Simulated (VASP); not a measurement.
# W (Im-3m) in VASP: single point with LDA

Aim: the single point of W with LDA.

Program: VASP 6.6.1. These are calculated values, not measurements. Logs are shortened: lines on timing, memory, paths and dates and some standing lists are left out, and cuts for length are marked.

### Step 1. The cell of the first run

The structure is cubic, space group Im-3m (No. 229). Conventional cell: a = 3.136 Å, b = 3.136 Å, c = 3.136 Å, α = 90.00°, β = 90.00°, γ = 90.00°. Within 3.6 Å of W (site symmetry m-3m) lie 14 W at 2.72 to 3.14 Å.

### Step 2. Single point, LDA

Input file INCAR:

```
SYSTEM = W
PREC = Accurate
ENCUT = 500
EDIFF = 1E-6
ISMEAR = 0
SIGMA = 0.1
LREAL = .False.
LASPH = .True.
NELM = 120
ALGO = Normal
ISIF = 2
LWAVE = .False.
LCHARG = .True.
GGA = CA
LELF = .True.
LVHAR = .True.
NBANDS = 13
GGA_COMPAT = .False.
```

Input file KPOINTS:

```
regular mesh
0
Gamma
  18 18 18
  0 0 0
```

Input file POSCAR:

```
W
1.0
   -1.5680682426      1.5680682426      1.5680682426
    1.5680682426     -1.5680682426      1.5680682426
    1.5680682426      1.5680682426     -1.5680682426
W
1
Direct
    0.0000000000      0.0000000000      0.0000000000
```

Potentials or basis: VASP PAW LDA potentials, release 64 (W_sv).

Command:

```sh
$ cat potpaw_LDA.64/W_sv/POTCAR > POTCAR
$ mpirun -np 1 vasp_std > vasp.out
```

OUTCAR:

```text
SYSTEM = W
   PREC = Accurate
   ENCUT = 500
   EDIFF = 1E-6
   ISMEAR = 0
   LREAL = .False.
   LASPH = .True.
   NELM = 120
   ISIF = 2
   GGA = CA

 ion  position               nearest neighbor table
   1  0.000  0.000  0.000-

  LATTYP: Found a body centered cubic cell.
 ALAT       =     3.1361364852

  Lattice vectors:

 A1 = (  -1.5680682426,   1.5680682426,   1.5680682426)
 A2 = (   1.5680682426,  -1.5680682426,   1.5680682426)
 A3 = (   1.5680682426,   1.5680682426,  -1.5680682426)

Analysis of symmetry for initial positions (statically):
=====================================================================
 Subroutine PRICEL returns:
 Original cell was already a primitive cell.

 Routine SETGRP: Setting up the symmetry group for a
 body centered cubic supercell.

 Subroutine GETGRP returns: Found 48 space group operations
 (whereof 48 operations were pure point group operations)
 out of a pool of 48 trial point group operations.

The static configuration has the point symmetry O_h .

Analysis of symmetry for dynamics (positions and initial velocities):
=====================================================================
 Subroutine PRICEL returns:
 Original cell was already a primitive cell.

 Routine SETGRP: Setting up the symmetry group for a
 body centered cubic supercell.

 Subroutine GETGRP returns: Found 48 space group operations
 (whereof 48 operations were pure point group operations)
 out of a pool of 48 trial point group operations.

The dynamic configuration has the point symmetry O_h .

 Subroutine INISYM returns: Found 48 space group operations
 (whereof 48 operations are pure point group operations),
 and found     1 'primitive' translations

----------------------------------------------------------------------------------------

                                     Primitive cell

  volume of cell :      15.4225

  direct lattice vectors                    reciprocal lattice vectors
    -1.568068243  1.568068243  1.568068243     0.000000000  0.318863673  0.318863673
     1.568068243 -1.568068243  1.568068243     0.318863673  0.000000000  0.318863673
     1.568068243  1.568068243 -1.568068243     0.318863673  0.318863673  0.000000000

  length of vectors
     2.715973866  2.715973866  2.715973866     0.450941331  0.450941331  0.450941331

  position of ions in fractional coordinates (direct lattice)
     0.000000000  0.000000000  0.000000000

  ion indices of the primitive-cell ions
   primitive index   ion index
                 1           1

----------------------------------------------------------------------------------------

 KPOINTS: regular mesh

Automatic generation of k-mesh.
 Grid dimensions read from file:
 generate k-points for:   18   18   18

 Generating k-lattice:

  Cartesian coordinates                     Fractional coordinates (reciprocal lattice)
     0.000000000  0.017714649  0.017714649     0.055555556  0.000000000  0.000000000
     0.017714649  0.000000000  0.017714649     0.000000000  0.055555556  0.000000000
     0.017714649  0.017714649  0.000000000     0.000000000  0.000000000  0.055555556

  Length of vectors
     0.025052296  0.025052296  0.025052296

  Shift w.r.t. Gamma in fractional coordinates (k-lattice)
     0.000000000  0.000000000  0.000000000

 Subroutine IBZKPT returns following result:
 ===========================================

 Found    195 irreducible k-points:

 Following reciprocal coordinates:
            Coordinates               Weight
  0.000000  0.000000  0.000000      1.000000
  0.055556  0.000000  0.000000     12.000000
  0.111111  0.000000  0.000000     12.000000
  0.166667  0.000000  0.000000     12.000000
  0.222222  0.000000  0.000000     12.000000
  0.277778  0.000000  0.000000     12.000000
[... 16 lines left out ...]
  0.333333  0.111111  0.000000     48.000000
  0.388889  0.111111  0.000000     48.000000
 [... further k-points ...]
   k-points           NKPTS =    195   k-points in BZ     NKDIM =    195   number of bands    NBANDS=     13
   number of dos      NEDOS =    301   number of ions     NIONS =      1
   total plane-waves  NPLWV =   8000
   dimension x,y,z NGX =    20 NGY =   20 NGZ =   20
   dimension x,y,z NGXF=    40 NGYF=   40 NGZF=   40
   ions per type =               1
   NGX,Y,Z   is equivalent  to a cutoff of  12.24, 12.24, 12.24 a.u.
   NGXF,Y,Z  is equivalent  to a cutoff of  24.48, 24.48, 24.48 a.u.
 SYSTEM =  W
   PREC   = accura    normal or accurate (medium, high low for compatibility)
   ISTART =      0    job   : 0-new  1-cont  2-samecut
   ICHARG =      2    charge: 1-file 2-atom 10-const
   ISPIN  =      1    spin polarized calculation?
   LNONCOLLINEAR =      F non collinear calculations
   LSORBIT =      F    spin-orbit coupling
   LASPH  =      T    aspherical Exc in radial PAW
   ENCUT  =  500.0 eV  36.75 Ry    6.06 a.u.   4.95  4.95  4.95*2*pi/ulx,y,z
   NELM   =    120;   NELMIN=  2; NELMDL= -5     # of ELM steps
   EDIFF  = 0.1E-05   stopping-criterion for ELM
   LREAL  =      F    real-space projection
[... 7 lines left out ...]
   TEBEG  =    0.0;   TEEND  =   0.0 temperature during run
   PSTRESS=    0.0 pullay stress
   NELECT =      14.0000    total number of electrons
   NUPDOWN=      -1.0000    fix difference up-down
   EMIN   =  10.00;   EMAX   =-10.00  energy-range for DOS
   EFERMI =   0.00;   METHOD = LEGACY
   ISMEAR =     0;   SIGMA  =   0.10  broadening in eV -4-tet -1-fermi 0-gaus
   EFERMI_NEDOS =   21; number of points for ismear=-14 and -15
   IALGO  =     38    algorithm
   IMIX   =      4    mixing-type and parameters
     AMIX     =   0.40;   BMIX     =  1.00
     AMIX_MAG =   1.60;   BMIX_MAG =  1.00
  volume/ion in A,a.u.               =      15.42       104.08
  Fermi-wavevector in a.u.,A,eV,Ry     =   1.585134  2.995468 34.186661  2.512649
  Thomas-Fermi vector in A             =   2.684645
   LORBIT       =      0    0 simple, 1 ext, 2 COOP (PROOUT), +10 PAW based schemes
   GGA     = CA    functional components
   LHFCALC =     F    Hartree Fock is set to
   AEXX    =    0.0000 exact exchange contribution
   IVDW    =     0    specifies the selected vdW correction
   LEPSILON=     F    determine dielectric tensor
   LRPA    =     F    only Hartree local field effects (RPA)
 non-spin polarized calculation
 Gauss-broadening in eV      SIGMA  =   0.10
  energy-cutoff  :      500.00
  volume of cell :       15.42
 maximum number of plane-waves:       405
   NGX =  9   NGY =  9   NGZ =  9

 number of electron      14.0000004 magnetization

 Free energy of the ion-electron system (eV)
  ---------------------------------------------------
  ext. energy  EPLUGINS =         0.00000000
  ---------------------------------------------------
  free energy    TOTEN  =       -14.10070685 eV

  energy without entropy =      -14.09695919  energy(sigma->0) =      -14.09883302

 E-fermi :  11.7100     XC(G=0): -13.9846

 val. band max:       11.6874049218   @ k =   0.3889   0.0556   0.0556
 cond. band min:      11.7107719613   @ k =  -0.2778   0.3333   0.2222
 fundamental gap:      0.0233670395
 Fermi energy:        11.7099644880

 k-point     1 :       0.0000    0.0000    0.0000
  band No.  band energies     occupation
      1     -61.9929      2.00000
      2     -25.7568      2.00000
      3     -25.7568      2.00000
      4     -25.7568      2.00000
      5       2.0296      2.00000
      6      10.4141      2.00000
      7      10.4141      2.00000
      8      10.4141      2.00000
      9      13.9749      0.00000
     10      13.9749      0.00000
     11      26.3593      0.00000
     12      26.3593      0.00000
     13      26.3593      0.00000

 k-point     2 :       0.0556    0.0000    0.0000
  band No.  band energies     occupation
      1     -61.9882      2.00000
      2     -25.8040      2.00000
      3     -25.7714      2.00000
      4     -25.7571      2.00000
      5       2.1855      2.00000
      6      10.3191      2.00000
      7      10.3940      2.00000
      8      10.5643      2.00000
      9      13.8203      0.00000
     10      13.9755      0.00000
     11      26.4943      0.00000
     12      26.6220      0.00000
     13      26.7505      0.00000

 k-point     3 :       0.1111    0.0000    0.0000
  band No.  band energies     occupation
      1     -61.9747      2.00000
      2     -25.9381      2.00000
      3     -25.8131      2.00000
      4     -25.7579      2.00000
      5       2.6346      2.00000
      6      10.0570      2.00000
      7      10.3058      2.00000
      8      11.0101      2.00000
      9      13.4914      0.00000
     10      13.9851      0.00000
     11      26.8368      0.00000
     12      27.3859      0.00000
     13      27.7556      0.00000
[... 305 lines left out ...]
 k-point    23 :       0.3333    0.1111    0.0000
  band No.  band energies     occupation
      1     -61.8494      2.00000
      2     -27.0041      2.00000
      3     -26.2121      2.00000
      4     -25.8279      2.00000
      5       5.7834      2.00000
      6       8.3151      2.00000
      7      10.4912      2.00000
      8      13.6862      0.00000
      9      14.8993      0.00000
     10      17.3134      0.00000
     11      24.1095      0.00000
     12      25.3794      0.00000
     13      30.0512      0.00000

 k-point    24 :       0.3889    0.1111    0.0000
  band No.  band energies     occupation
      1     -61.8365      2.00000
      2     -27.1018      2.00000
      3     -26.2603      2.00000
      4     -25.8297      2.00000
      5       5.7494      2.00000
      6       8.1697      2.00000
      7      11.2697      2.00000
      8      13.7722      0.00000
      9      15.1557      0.00000
     10      18.4059      0.00000
     11      23.0540      0.00000
     12      24.5086      0.00000
     13      29.0111      0.00000

 [... further k-points ...]

------------------------ aborting loop because EDIFF is reached ----------------------------------------

  FORCE on cell =-STRESS in cart. coord.  units (eV):
  Direction    XX          YY          ZZ          XY          YZ          ZX
  --------------------------------------------------------------------------------------
  -------------------------------------------------------------------------------------
  Total        0.1794048      0.1794048      0.1794048      0.0000000      0.0000000      0.0000000
  in kB       18.6375946     18.6375946     18.6375946      0.0000000      0.0000000      0.0000000
  external PRESSURE =      18.6375946 kB  Pullay stress =       0.0000000 kB

 VOLUME and BASIS-vectors are now :
 -----------------------------------------------------------------------------
  energy-cutoff  :      500.00
  volume of cell :       15.42
      direct lattice vectors                 reciprocal lattice vectors
    -1.568068243  1.568068243  1.568068243     0.000000000  0.318863673  0.318863673
     1.568068243 -1.568068243  1.568068243     0.318863673  0.000000000  0.318863673
     1.568068243  1.568068243 -1.568068243     0.318863673  0.318863673  0.000000000

 POSITION                                       TOTAL-FORCE (eV/Angst)
 -----------------------------------------------------------------------------------
      0.00000      0.00000      0.00000        -0.000000     -0.000000      0.000000
 -----------------------------------------------------------------------------------
    total drift:                                0.000000     -0.000000     -0.000000

  FREE ENERGIE OF THE ION-ELECTRON SYSTEM (eV)
  ---------------------------------------------------
  free  energy   TOTEN  =       -14.1007068458 eV

  energy  without entropy=      -14.0969591883  energy(sigma->0) =      -14.09883302
```

It took 19 s on 1 thread of Intel Xeon 8481C, shared host; peak memory 0.15 GiB.

What came out:

* Free energy: -14.1007 eV
* Pressure: 1.9 GPa
* Band gap on the k mesh: zero (bands 7 and 8 overlap by 6.65 eV)

Caveat: spin-orbit coupling is left out, which moves the levels of the heavy elements.

The gap in the log of VASP goes by the Fermi energy; the results here count the filled bands.